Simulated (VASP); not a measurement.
# Zr3H (P6_3mc) in VASP: further runs, part 2 of 2

VASP 6.6.1. Earlier steps stand in the parts before.

### Step 3. Single point, PBE

This run uses another cell than the first one, of 18.38 Å³/atom.

INCAR reads:

```
ALGO = Normal
EDIFF = 1E-6
ENCUT = 520
GGA = PE
ISIF = 2
ISMEAR = 0
LASPH = T
LCHARG = F
LREAL = F
LWAVE = F
NBANDS = 47
NELM = 80
PREC = Accurate
SIGMA = 0.2
```

KPOINTS reads:

```
k-points
0
Gamma
  6 6 2
```

POSCAR reads:

```
Zr3H
1.0
    3.2500805204      0.0000000000      0.0000000000
   -1.6250402602      2.8146522950      0.0000000000
    0.0000000000      0.0000000000     16.0736109092
Zr H
6 2
Direct
    0.3333333333      0.6666666667      0.9943008537
    0.6666666667      0.3333333333      0.1730637551
    0.3333333333      0.6666666667      0.3352445490
    0.6666666667      0.3333333333      0.4943008537
    0.3333333333      0.6666666667      0.6730637551
    0.6666666667      0.3333333333      0.8352445490
    0.3333333333      0.6666666667      0.1223908422
    0.6666666667      0.3333333333      0.6223908422
```

Potentials or basis: VASP PAW PBE potentials, release 64 (Zr_sv, H).

Command:

```
> cat potpaw_PBE.64/Zr_sv/POTCAR potpaw_PBE.64/H/POTCAR > POTCAR
> mpirun -np 1 vasp_std > vasp.out
```

OUTCAR:

```text
EDIFF = 1E-6
   ENCUT = 520
   GGA = PE
   ISIF = 2
   ISMEAR = 0
   LASPH = T
   LREAL = F
   NELM = 80
   PREC = Accurate

 ion  position               nearest neighbor table
   1  0.333  0.667  0.994-   7 2.06   6 3.17   6 3.17   6 3.17   2 3.43   2 3.43   2 3.43
   2  0.667  0.333  0.173-   7 2.05   7 2.05   7 2.05   3 3.21   3 3.21   3 3.21   1 3.43   1 3.43
                             1 3.43
   3  0.333  0.667  0.335-   4 3.17   4 3.17   4 3.17   2 3.21   2 3.21   2 3.21
   4  0.667  0.333  0.494-   8 2.06   3 3.17   3 3.17   3 3.17   5 3.43   5 3.43   5 3.43
   5  0.333  0.667  0.673-   8 2.05   8 2.05   8 2.05   6 3.21   6 3.21   6 3.21   4 3.43   4 3.43
                             4 3.43
   6  0.667  0.333  0.835-   1 3.17   1 3.17   1 3.17   5 3.21   5 3.21   5 3.21
   7  0.333  0.667  0.122-   2 2.05   2 2.05   2 2.05   1 2.06
   8  0.667  0.333  0.622-   5 2.05   5 2.05   5 2.05   4 2.06

  LATTYP: Found a hexagonal cell.
 ALAT       =     3.2500805204
 C/A-ratio  =     4.9456039038

  Lattice vectors:

 A1 = (   3.2500805204,   0.0000000000,   0.0000000000)
 A2 = (  -1.6250402602,   2.8146522950,   0.0000000000)
 A3 = (   0.0000000000,   0.0000000000,  16.0736109092)

Analysis of symmetry for initial positions (statically):
=====================================================================
 Subroutine PRICEL returns:
 Original cell was already a primitive cell.

 Routine SETGRP: Setting up the symmetry group for a
 hexagonal supercell.

 Subroutine GETGRP returns: Found 12 space group operations
 (whereof  6 operations were pure point group operations)
 out of a pool of 24 trial point group operations.

The static configuration has the point symmetry C_3v.
 The point group associated with its full space group is C_6v.

Analysis of symmetry for dynamics (positions and initial velocities):
=====================================================================
 Subroutine PRICEL returns:
 Original cell was already a primitive cell.

 Routine SETGRP: Setting up the symmetry group for a
 hexagonal supercell.

 Subroutine GETGRP returns: Found 12 space group operations
 (whereof  6 operations were pure point group operations)
 out of a pool of 24 trial point group operations.

The dynamic configuration has the point symmetry C_3v.
 The point group associated with its full space group is C_6v.

 Subroutine INISYM returns: Found 12 space group operations
 (whereof  6 operations are pure point group operations),
 and found     1 'primitive' translations

----------------------------------------------------------------------------------------

                                     Primitive cell

  volume of cell :     147.0389

  direct lattice vectors                    reciprocal lattice vectors
     3.250080520  0.000000000  0.000000000     0.307684685  0.177641836  0.000000000
    -1.625040260  2.814652295  0.000000000     0.000000000  0.355283671  0.000000000
     0.000000000  0.000000000 16.073610909     0.000000000  0.000000000  0.062213774

  length of vectors
     3.250080520  3.250080520 16.073610909     0.355283671  0.355283671  0.062213774

  position of ions in fractional coordinates (direct lattice)
     0.333333333  0.666666667  0.994300854
     0.666666667  0.333333333  0.173063755
     0.333333333  0.666666667  0.335244549
     0.666666667  0.333333333  0.494300854
     0.333333333  0.666666667  0.673063755
     0.666666667  0.333333333  0.835244549
[... 55 lines left out ...]
  0.333333  0.333333  0.500000      2.000000
   k-points           NKPTS =     14   k-points in BZ     NKDIM =     14   number of bands    NBANDS=     47
   number of dos      NEDOS =    301   number of ions     NIONS =      8
   total plane-waves  NPLWV =  69120
   dimension x,y,z NGX =    24 NGY =   24 NGZ =  120
   dimension x,y,z NGXF=    48 NGYF=   48 NGZF=  240
   ions per type =               6   2
   NGX,Y,Z   is equivalent  to a cutoff of  12.28, 12.28, 12.41 a.u.
   NGXF,Y,Z  is equivalent  to a cutoff of  24.55, 24.55, 24.82 a.u.
 SYSTEM =  unknown system
   PREC   = accura    normal or accurate (medium, high low for compatibility)
   ISTART =      0    job   : 0-new  1-cont  2-samecut
   ICHARG =      2    charge: 1-file 2-atom 10-const
   ISPIN  =      1    spin polarized calculation?
   LNONCOLLINEAR =      F non collinear calculations
   LSORBIT =      F    spin-orbit coupling
   LASPH  =      T    aspherical Exc in radial PAW
   ENCUT  =  520.0 eV  38.22 Ry    6.18 a.u.   6.04  6.04 29.89*2*pi/ulx,y,z
   NELM   =     80;   NELMIN=  2; NELMDL= -5     # of ELM steps
   EDIFF  = 0.1E-05   stopping-criterion for ELM
   LREAL  =      F    real-space projection
   EDIFFG = 0.1E-04   stopping-criterion for IOM
   NSW    =      0    number of steps for IOM
   IBRION =     -1    ionic relax: 0-MD 1-quasi-New 2-CG
   NFREE  =      0    steps in history (QN), initial steepest desc. (CG)
   ISIF   =      2    stress and relaxation
   ISYM   =      2    0-nonsym 1-usesym 2-fastsym
   POTIM  = 0.5000    time-step for ionic-motion
   TEBEG  =    0.0;   TEEND  =   0.0 temperature during run
   PSTRESS=    0.0 pullay stress
   NELECT =      74.0000    total number of electrons
   NUPDOWN=      -1.0000    fix difference up-down
   EMIN   =  10.00;   EMAX   =-10.00  energy-range for DOS
   EFERMI =   0.00;   METHOD = LEGACY
   ISMEAR =     0;   SIGMA  =   0.20  broadening in eV -4-tet -1-fermi 0-gaus
   EFERMI_NEDOS =   21; number of points for ismear=-14 and -15
   IALGO  =     38    algorithm
   IMIX   =      4    mixing-type and parameters
     AMIX     =   0.40;   BMIX     =  1.00
     AMIX_MAG =   1.60;   BMIX_MAG =  1.00
  volume/ion in A,a.u.               =      18.38       124.03
  Fermi-wavevector in a.u.,A,eV,Ry     =   1.302191  2.460784 23.071412  1.695701
  Thomas-Fermi vector in A             =   2.433275
   LORBIT       =      0    0 simple, 1 ext, 2 COOP (PROOUT), +10 PAW based schemes
   GGA     = PE    functional components
   LHFCALC =     F    Hartree Fock is set to
   AEXX    =    0.0000 exact exchange contribution
   IVDW    =     0    specifies the selected vdW correction
   LEPSILON=     F    determine dielectric tensor
   LRPA    =     F    only Hartree local field effects (RPA)
 non-spin polarized calculation
 Gauss-broadening in eV      SIGMA  =   0.20
  energy-cutoff  :      520.00
  volume of cell :      147.04
 maximum number of plane-waves:      4008
   NGX = 13   NGY = 13   NGZ = 59

 number of electron      74.0000002 magnetization

 Free energy of the ion-electron system (eV)
  ---------------------------------------------------
  ext. energy  EPLUGINS =         0.00000000
  ---------------------------------------------------
  free energy    TOTEN  =       -59.00783275 eV

  energy without entropy =      -58.80616551  energy(sigma->0) =      -58.90699913

 E-fermi :   8.6056     XC(G=0): -11.0005

 val. band max:        8.5990654787   @ k =   0.1667   0.0000   0.0000
 cond. band min:       8.6188614779   @ k =   0.3333   0.3333   0.5000
 fundamental gap:      0.0197959991
 Fermi energy:         8.6055613416

 k-point     1 :       0.0000    0.0000    0.0000
  band No.  band energies     occupation
      1     -40.2876      2.00000
      2     -40.2747      2.00000
      3     -40.2495      2.00000
      4     -40.2322      2.00000
      5     -40.1177      2.00000
      6     -40.1133      2.00000
[... 689 lines left out ...]
     46      10.5342      0.00000
     47      12.1919      0.00000

------------------------ aborting loop because EDIFF is reached ----------------------------------------

  FORCE on cell =-STRESS in cart. coord.  units (eV):
  Direction    XX          YY          ZZ          XY          YZ          ZX
  --------------------------------------------------------------------------------------
  -------------------------------------------------------------------------------------
  Total        0.0624033      0.0624033      0.0896329      0.0000000      0.0000000      0.0000000
  in kB        0.6799643      0.6799643      0.9766656      0.0000000      0.0000000      0.0000000
  external PRESSURE =       0.7788647 kB  Pullay stress =       0.0000000 kB

 VOLUME and BASIS-vectors are now :
 -----------------------------------------------------------------------------
  energy-cutoff  :      520.00
  volume of cell :      147.04
      direct lattice vectors                 reciprocal lattice vectors
     3.250080520  0.000000000  0.000000000     0.307684685  0.177641836  0.000000000
    -1.625040260  2.814652295  0.000000000     0.000000000  0.355283671  0.000000000
     0.000000000  0.000000000 16.073610909     0.000000000  0.000000000  0.062213774

 POSITION                                       TOTAL-FORCE (eV/Angst)
 -----------------------------------------------------------------------------------
     -0.00000      1.87643     15.98201         0.000000     -0.000000      0.024179
      1.62504      0.93822      2.78176         0.000000     -0.000000      0.050278
     -0.00000      1.87643      5.38859         0.000000     -0.000000     -0.050234
      1.62504      0.93822      7.94520        -0.000000     -0.000000      0.024179
     -0.00000      1.87643     10.81856        -0.000000      0.000000      0.050278
      1.62504      0.93822     13.42540         0.000000     -0.000000     -0.050234
     -0.00000      1.87643      1.96726         0.000000     -0.000000     -0.024223
      1.62504      0.93822     10.00407         0.000000      0.000000     -0.024223
 -----------------------------------------------------------------------------------
    total drift:                               -0.000001      0.000000     -0.000060

  FREE ENERGIE OF THE ION-ELECTRON SYSTEM (eV)
  ---------------------------------------------------
  free  energy   TOTEN  =       -59.0078327526 eV

  energy  without entropy=      -58.8061655147  energy(sigma->0) =      -58.90699913
```

Run time: 99 s. Hardware: 1 thread of Intel Xeon Platinum 8488C (Sapphire Rapids), shared host; peak memory 0.27 GiB.

What came out:

```
Free energy            : -59.0078 eV
Pressure               : 0.1 GPa
Largest force          : 0.050 eV/Å
Band gap on the k mesh : zero (bands 37 and 38 overlap by 1.31 eV)
```

Forces in eV/Å, atoms in the order of the input:
```
Zr   0.000  0.000  0.024
Zr   0.000  0.000  0.050
Zr   0.000  0.000 -0.050
Zr   0.000  0.000  0.024
Zr   0.000  0.000  0.050
Zr   0.000  0.000 -0.050
H    0.000  0.000 -0.024
H    0.000  0.000 -0.024
```

Caveat: the k points lie up to 0.37 Å⁻¹ apart, too coarse for converged energies and pressures of a metal.
